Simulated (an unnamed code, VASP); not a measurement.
# Two plane-wave programs on AlHg6

File INCAR:

```
ALGO = Normal
EDIFF = 1E-6
ENCUT = 500
GGA = PE
GGA_COMPAT = F
ISIF = 2
ISMEAR = 0
LASPH = T
LCHARG = F
LREAL = F
LWAVE = F
NBANDS = 46
NELM = 120
PREC = Accurate
SIGMA = 0.1
```

The input KPOINTS:

```
k-points
0
Gamma
  4 4 4
```

The input POSCAR:

```
AlHg6
1.0
    5.8836185300      0.0000000000      0.0000000000
    0.0000000000      5.8836185300      0.0000000000
    0.0000000000      0.0000000000      5.8836185300
Al Hg
1 6
Direct
    0.0000000000      0.0000000000      0.0000000000
    0.2099999900      0.5000000000      0.5000000000
    0.5000000000      0.2099999900      0.5000000000
    0.7900000100      0.5000000000      0.5000000000
    0.5000000000      0.7900000100      0.5000000000
    0.5000000000      0.5000000000      0.2099999900
    0.5000000000      0.5000000000      0.7900000100
```

Input for the unnamed code:

```yaml
crystal:
  lattice:
    - [5.88361853, 0.0, 0.0]
    - [0.0, 5.88361853, 0.0]
    - [0.0, 0.0, 5.88361853]
  atoms:
    - { symbol: Al, position: [0.0, 0.0, 0.0] }
    - { symbol: Hg, position: [0.20999999, 0.5, 0.5] }
    - { symbol: Hg, position: [0.5, 0.20999999, 0.5] }
    - { symbol: Hg, position: [0.79000001, 0.5, 0.5] }
    - { symbol: Hg, position: [0.5, 0.79000001, 0.5] }
    - { symbol: Hg, position: [0.5, 0.5, 0.20999999] }
    - { symbol: Hg, position: [0.5, 0.5, 0.79000001] }
basis:
  ecutwfc: 420
kpoints:
  mp_grid: { grid: [4, 4, 4] }
hamiltonian:
  xc: pbe
scf:
  occupations: { method: gaussian, width: 0.1 }
  lower_state_search: "off"
output:
  forces: true
  stress: true
  eigenvalues: true
```

Change from the starting cell: species swapped into the SiB6 type (Pm-3m, No. 221).

Alike in both runs: task single point; functional PBE; k mesh 4 × 4 × 4; occupations gaussian, width 0.1 eV; no spin polarisation.

```csv
,VASP,unnamed code
version,VASP 6.6.1,unnamed code
potentials or method,"VASP PAW PBE potentials, release 64 (Al, Hg)","scalar-relativistic, plane waves, PAW"
plane-wave cutoff (eV),500,420
valence electrons in the cell,75,123
```

```tsv
	VASP	unnamed code	unnamed code less VASP
gap on the k mesh at the Fermi level (eV)	none	none	-
rms of the force components (eV/Å)	6.914	6.437	-0.4768
```

Atom by atom the forces differ by 0.477 eV/Å (rms over components). A gap of «none» marks a metal or a gap that the smearing closes. With one functional, cell and mesh, what is left measures potentials, basis and numerics. VASP's potentials hold 75 valence electrons a cell and the unnamed code's 123, so a difference there can come from the potentials and not from the codes.

Spin-orbit coupling is off throughout.

Time and hardware:

- unnamed code: 18 s of wall time on 1 thread of an Arm Neoverse N1, started by `dft run input.yaml --threads 1 --pin off --max-ram 2560MiB --backend cpu --events-out ev --progress --plain --runs-dir out`.

Each time is that of a single run on a host shared with other jobs, which can slow it. A run may also have computed things that aren't shown. The unnamed code was a development build.
